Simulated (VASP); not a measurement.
NbTe7: single point with PBE

Crystal: NbTe7.

```
Nb Te
1.0
     0.00000    4.91580    7.15654
     5.44163    0.00000    7.15654
     5.44163    4.91580    0.00000
Nb Te
1 7
Cartesian
  0.0000 0.0000 0.0000
  2.7208 2.4579 2.2414
  2.7208 2.4579 4.9152
  8.1624 7.3737 12.0717
  8.1624 7.3737 9.3979
  2.6038 4.9158 7.1565
  8.2795 4.9158 7.1565
  5.4416 4.9158 7.1565
```

The cell was generated, and may not be a known phase.

```yaml
Program: VASP 6.6.1
Task: single point
Functional: PBE
Potentials_or_basis: VASP PAW PBE potentials, release 64 (Nb_sv, Te)
Cutoff: 500 eV
k_mesh: 3 × 3 × 3
Occupations: gaussian, width 0.2 eV
Spin: no spin polarisation
Dipole_correction: no
Further_INCAR_settings: ALGO = Normal; EDIFF = 1e-06; NBANDS = 38
```

```json
{"Pressure": "-0.1 GPa", "Largest force": "0.034 eV/Å", "Band gap on the k mesh": "zero (an odd number of electrons rules out a gap without spin polarisation)"}
```

Forces in eV/Å, atoms in the order of the input:
```
Nb   0.000  0.000  0.000
Te   0.000  0.000  0.034
Te   0.000  0.000 -0.034
Te   0.000  0.000 -0.034
Te   0.000  0.000  0.034
Te   0.008  0.000  0.000
Te  -0.008  0.000  0.000
Te   0.000  0.000  0.000
```

Stress tensor (GPa, compression positive):
```
 0.36  0.00  0.00
 0.00 -0.62  0.00
 0.00  0.00 -0.09
```

Levels at points of the mesh, in eV from the Fermi level:
| k point | band 23 | band 24 | band 25 | band 26 | band 27 | band 28 | band 29 | band 30 | band 31 | band 32 |
| --- | --- | --- | --- | --- | --- | --- | --- | --- | --- | --- |
| (0.00, 0.00, 0.00) | -0.93 | -0.59 | -0.50 | -0.39 | -0.38 | -0.07 | 0.03 | 0.14 | 0.32 | 0.40 |

Run time: 4.4 min on 1 thread of Intel(R) Xeon(R) Processor (Emerald Rapids), on a shared host, peak memory 0.52 GiB.

Caveat: spin-orbit coupling is left out, which moves the levels of the heavy elements; an odd number of electrons without spin polarisation forces a metal; a magnetic or distorted state may lie lower.
